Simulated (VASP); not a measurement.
# AlNi2 (P-3m1) in VASP: single point with r2SCAN

Aim: the single point of AlNi2 with r2SCAN.

All numbers are computed with VASP 6.6.1; they aren't measurements. Logs are shortened: lines on timing, memory, paths and dates and some standing lists are left out, and cuts for length are marked.

### Step 1. The cell of the first run

It takes space group P-3m1 (No. 164, trigonal). Conventional cell: a = 4.575 Å, b = 4.575 Å, c = 4.909 Å, α = 90.00°, β = 90.00°, γ = 120.00°. Al (site symmetry 3m) has 11 Ni at 2.43 to 3.05 Å and 3 Al at 3.23 Å within 3.3 Å. Ni (site symmetry 3m) has 5 Al at 2.43 to 2.71 Å and 9 Ni at 2.79 to 3.21 Å within 3.3 Å. Within 3.2 Å of Ni (site symmetry -3m) lie 8 Ni at 2.45 to 2.79 Å and 6 Al at 3.05 Å. Ni (site symmetry -3m) has 8 Ni at 2.45 to 3.06 Å and 6 Al at 2.80 Å within 3.2 Å.

### Step 2. Single point, r2SCAN (strain +0.1500 x Voigt [1, 1, 0, 0, 0, 0])

Contents of POSCAR:

```
AlNi2
1.0
    4.5754659952      0.0000000000      0.0000000000
   -2.2877329976      3.9624697860      0.0000000000
    0.0000000000      0.0000000000      4.9093310339
Al Ni
2 4
Direct
    0.3333333333      0.6666666667      0.1899341817
    0.6666666667      0.3333333333      0.8100658183
    0.3333333333      0.6666666667      0.6853320868
    0.6666666667      0.3333333333      0.3146679132
    0.0000000000      0.0000000000      0.5000000000
    0.0000000000      0.0000000000      0.0000000000
```

Contents of INCAR.step1:

```
PREC     = Accurate       # precision mode
ENCUT    = 520            # plane-wave cutoff, eV
ISMEAR   = 0              # smearing method
SIGMA    = 0.15           # smearing width, eV
LREAL    = F              # projectors in reciprocal space
LASPH    = T              # aspherical terms in the spheres
NELM     = 80             # most SCF steps
NBANDS   = 32             # bands
GGA      = PE             # functional
ALGO     = Normal         # electronic algorithm
EDIFF    = 1E-4           # SCF threshold, eV
LWAVE    = T              # write WAVECAR
LCHARG   = F              # write CHGCAR
```

Contents of INCAR.step2:

```
PREC     = Accurate       # precision mode
ENCUT    = 520            # plane-wave cutoff, eV
EDIFF    = 1E-7           # SCF threshold, eV
ISMEAR   = 0              # smearing method
SIGMA    = 0.15           # smearing width, eV
LREAL    = F              # projectors in reciprocal space
LASPH    = T              # aspherical terms in the spheres
NELM     = 80             # most SCF steps
ALGO     = Normal         # electronic algorithm
ISIF     = 2              # what is computed and relaxed
LWAVE    = F              # write WAVECAR
LCHARG   = F              # write CHGCAR
METAGGA  = R2SCAN         # meta-GGA
LMIXTAU  = T            
NBANDS   = 32             # bands
ISTART   = 1
```

Contents of KPOINTS:

```
regular mesh
0
Gamma
  12 12 10
```

Potentials or basis: VASP PAW PBE potentials, release 64 (Al, Ni).

Run with:

```console
$ cat potpaw_PBE.64/Al/POTCAR potpaw_PBE.64/Ni/POTCAR > POTCAR
$ cp INCAR.step1 INCAR
$ mpirun -np 1 vasp_std > vasp.out
$ cp INCAR.step2 INCAR
$ mpirun -np 1 vasp_std > vasp.out
```

OUTCAR:

```text
PREC = Accurate
   ENCUT = 520
   EDIFF = 1E-7
   ISMEAR = 0
   LREAL = F
   LASPH = T
   NELM = 80
   ISIF = 2
   METAGGA = R2SCAN
   ISTART = 1

 ion  position               nearest neighbor table
   1  0.333  0.667  0.190-   3 2.43   3 2.48   4 2.71   4 2.71   4 2.71   6 2.80   6 2.80   6 2.80
                             5 3.05   5 3.05   5 3.05   2 3.23   2 3.23   2 3.23
   2  0.667  0.333  0.810-   4 2.43   4 2.48   3 2.71   3 2.71   3 2.71   6 2.80   6 2.80   6 2.80
                             5 3.05   5 3.05   5 3.05   1 3.23   1 3.23   1 3.23
   3  0.333  0.667  0.685-   1 2.43   1 2.48   2 2.71   2 2.71   2 2.71   5 2.79   5 2.79   5 2.79
                             6 3.06   6 3.06   6 3.06
   4  0.667  0.333  0.315-   2 2.43   2 2.48   1 2.71   1 2.71   1 2.71   5 2.79   5 2.79   5 2.79
                             6 3.06   6 3.06   6 3.06
   5  0.000  0.000  0.500-   6 2.45   6 2.45   3 2.79   4 2.79   4 2.79   3 2.79   4 2.79   3 2.79
                             1 3.05   2 3.05   1 3.05   2 3.05   1 3.05   2 3.05
   6  0.000  0.000  0.000-   5 2.45   5 2.45   2 2.80   1 2.80   2 2.80   1 2.80   2 2.80   1 2.80
                             3 3.06   4 3.06   4 3.06   3 3.06   3 3.06   4 3.06

  LATTYP: Found a hexagonal cell.
 ALAT       =     4.5754659952
 C/A-ratio  =     1.0729685324

  Lattice vectors:

 A1 = (   4.5754659952,   0.0000000000,   0.0000000000)
 A2 = (  -2.2877329976,   3.9624697860,   0.0000000000)
 A3 = (   0.0000000000,   0.0000000000,   4.9093310339)

Analysis of symmetry for initial positions (statically):
=====================================================================
 Subroutine PRICEL returns:
 Original cell was already a primitive cell.

 Routine SETGRP: Setting up the symmetry group for a
 hexagonal supercell.

 Subroutine GETGRP returns: Found 12 space group operations
 (whereof 12 operations were pure point group operations)
 out of a pool of 24 trial point group operations.

The static configuration has the point symmetry D_3d.

Analysis of symmetry for dynamics (positions and initial velocities):
=====================================================================
 Subroutine PRICEL returns:
 Original cell was already a primitive cell.

 Routine SETGRP: Setting up the symmetry group for a
 hexagonal supercell.

 Subroutine GETGRP returns: Found 12 space group operations
 (whereof 12 operations were pure point group operations)
 out of a pool of 24 trial point group operations.

The dynamic configuration has the point symmetry D_3d.

 Subroutine INISYM returns: Found 12 space group operations
 (whereof 12 operations are pure point group operations),
 and found     1 'primitive' translations

----------------------------------------------------------------------------------------
[... 111 lines left out ...]
   PSTRESS=    0.0 pullay stress
   NELECT =      46.0000    total number of electrons
   NUPDOWN=      -1.0000    fix difference up-down
   EMIN   =  10.00;   EMAX   =-10.00  energy-range for DOS
   EFERMI =   0.00;   METHOD = LEGACY
   ISMEAR =     0;   SIGMA  =   0.15  broadening in eV -4-tet -1-fermi 0-gaus
   EFERMI_NEDOS =   21; number of points for ismear=-14 and -15
   IALGO  =     38    algorithm
   IMIX   =      4    mixing-type and parameters
     AMIX     =   0.40;   BMIX     =  1.00
     AMIX_MAG =   1.60;   BMIX_MAG =  1.00
  volume/ion in A,a.u.               =      14.83       100.11
  Fermi-wavevector in a.u.,A,eV,Ry     =   1.313771  2.482667 23.483566  1.725993
  Thomas-Fermi vector in A             =   2.444070
   LORBIT       =      0    0 simple, 1 ext, 2 COOP (PROOUT), +10 PAW based schemes
   METAGGA = R2SCAN    functional components
   LHFCALC =     F    Hartree Fock is set to
   AEXX    =    0.0000 exact exchange contribution
   IVDW    =     0    specifies the selected vdW correction
   LEPSILON=     F    determine dielectric tensor
   LRPA    =     F    only Hartree local field effects (RPA)
 non-spin polarized calculation
 Gauss-broadening in eV      SIGMA  =   0.15
  energy-cutoff  :      520.00
  volume of cell :       89.01
 maximum number of plane-waves:      2431
 NGX is ok and might be reduce to    36

 number of electron      45.9999953 magnetization

 Free energy of the ion-electron system (eV)
  ---------------------------------------------------
  ext. energy  EPLUGINS =         0.00000000
  ---------------------------------------------------
  free energy    TOTEN  =       -61.26395177 eV

  energy without entropy =      -61.20177973  energy(sigma->0) =      -61.23286575

 E-fermi :   6.5477     XC(G=0): -12.0704

 val. band max:        6.5445219851   @ k =   0.3333   0.0000   0.4000
 cond. band min:       6.5485884008   @ k =   0.1667   0.1667   0.2000
 fundamental gap:      0.0040664156
 Fermi energy:         6.5477313773

 k-point     1 :       0.0000    0.0000    0.0000
  band No.  band energies     occupation
      1      -2.6893      2.00000
      2       2.5589      2.00000
      3       3.0900      2.00000
      4       3.7284      2.00000
      5       3.7285      2.00000
      6       4.0149      2.00000
[... 829 lines left out ...]
     31      12.0152      0.00000
     32      12.4932      0.00000

 [... further k-points ...]

------------------------ aborting loop because EDIFF is reached ----------------------------------------

  FORCE on cell =-STRESS in cart. coord.  units (eV):
  Direction    XX          YY          ZZ          XY          YZ          ZX
  --------------------------------------------------------------------------------------
  -------------------------------------------------------------------------------------
  Total      -18.2308854    -18.2308854     -6.8204820     -0.0000000      0.0000000      0.0000000
  in kB     -328.1668673   -328.1668673   -122.7727651     -0.0000000      0.0000000      0.0000000
  external PRESSURE =    -259.7021665 kB  Pullay stress =       0.0000000 kB

 VOLUME and BASIS-vectors are now :
 -----------------------------------------------------------------------------
  energy-cutoff  :      520.00
  volume of cell :       89.01
      direct lattice vectors                 reciprocal lattice vectors
     4.575465995  0.000000000  0.000000000     0.218556973  0.126183927  0.000000000
    -2.287732998  3.962469786  0.000000000     0.000000000  0.252367855  0.000000000
     0.000000000  0.000000000  4.909331034     0.000000000  0.000000000  0.203693740

 POSITION                                       TOTAL-FORCE (eV/Angst)
 -----------------------------------------------------------------------------------
     -0.00000      2.64165      0.93245         0.000000     -0.000000      0.044124
      2.28773      1.32082      3.97688        -0.000000      0.000000     -0.044124
     -0.00000      2.64165      3.36452        -0.000000      0.000000     -0.003186
      2.28773      1.32082      1.54481         0.000000     -0.000000      0.003186
      0.00000      0.00000      2.45467         0.000000      0.000000      0.000000
      0.00000      0.00000      0.00000         0.000000      0.000000      0.000000
 -----------------------------------------------------------------------------------
    total drift:                               -0.000000      0.000000     -0.000000

  FREE ENERGIE OF THE ION-ELECTRON SYSTEM (eV)
  ---------------------------------------------------
  free  energy   TOTEN  =       -61.2639517651 eV

  energy  without entropy=      -61.2017797321  energy(sigma->0) =      -61.23286575
```

OUTCAR.step1:

```text
PREC = Accurate
   ENCUT = 520
   ISMEAR = 0
   LREAL = F
[... 1084 lines left out ...]
     -0.00000      2.64165      3.36452        -0.000000     -0.000000      0.030934
      2.28773      1.32082      1.54481        -0.000000      0.000000     -0.030934
      0.00000      0.00000      2.45467         0.000000      0.000000     -0.000000
      0.00000      0.00000      0.00000         0.000000      0.000000     -0.000000
 -----------------------------------------------------------------------------------
    total drift:                               -0.000000      0.000000     -0.000000

  FREE ENERGIE OF THE ION-ELECTRON SYSTEM (eV)
  ---------------------------------------------------
  free  energy   TOTEN  =       -30.0837348599 eV

  energy  without entropy=      -30.0193574359  energy(sigma->0) =      -30.05154615
```

OSZICAR.step1:

```text
N       E                     dE             d eps       ncg     rms          rms(c)
DAV:   1     0.271192863029E+03    0.27119E+03   -0.19658E+04 10368   0.167E+03
DAV:   2    -0.187076199930E+02   -0.28990E+03   -0.27684E+03 10376   0.329E+02
DAV:   3    -0.339582950021E+02   -0.15251E+02   -0.14241E+02 12320   0.101E+02
DAV:   4    -0.342368038549E+02   -0.27851E+00   -0.27791E+00 12208   0.120E+01
DAV:   5    -0.342477713015E+02   -0.10967E-01   -0.10967E-01 13160   0.216E+00    0.192E+01
DAV:   6    -0.411576017835E+02   -0.69098E+01   -0.83888E+01 11808   0.140E+02    0.328E+01
DAV:   7    -0.303866152152E+02    0.10771E+02   -0.28027E+01 12560   0.870E+01    0.622E+00
DAV:   8    -0.307960098604E+02   -0.40939E+00   -0.52286E+00 13568   0.477E+01    0.101E+01
DAV:   9    -0.300898252703E+02    0.70618E+00   -0.19959E+00 13104   0.344E+01    0.164E+00
DAV:  10    -0.302029746530E+02   -0.11315E+00   -0.75322E-01 14632   0.157E+01    0.451E+00
DAV:  11    -0.300861570384E+02    0.11682E+00   -0.36338E-01 12112   0.126E+01    0.879E-01
DAV:  12    -0.300838152079E+02    0.23418E-02   -0.42838E-02 14224   0.255E+00    0.311E-01
DAV:  13    -0.300839431918E+02   -0.12798E-03   -0.44787E-03 11832   0.830E-01    0.225E-01
DAV:  14    -0.300838181819E+02    0.12501E-03   -0.16075E-03 12424   0.846E-01    0.136E-01
DAV:  15    -0.300837348599E+02    0.83322E-04   -0.56318E-04  7344   0.478E-01
   1 F= -.30083735E+02 E0= -.30051546E+02  d E =-.643774E-01
```

Wall time 58 min (1 thread of AMD EPYC 7R43 (Zen 3), shared host); peak memory 0.45 GiB.

What came out:

* Free energy: -61.2640 eV
* Pressure: -26.0 GPa
* Largest force: 0.044 eV/Å
* Band gap on the k mesh: zero (bands 23 and 24 overlap by 2.68 eV)

Forces on the atoms (eV/Å):
```
Al   0.000  0.000  0.044
Al   0.000  0.000 -0.044
Ni   0.000  0.000 -0.003
Ni   0.000  0.000  0.003
Ni   0.000  0.000  0.000
Ni   0.000  0.000  0.000
```

Caveat: the cell differs from its parent crystal (strain +0.1500 x Voigt [1, 1, 0, 0, 0, 0]); the stress differs along the axes, from -33 to -12 GPa; the PAW data sets were made with another functional, which shifts forces and pressure a little.
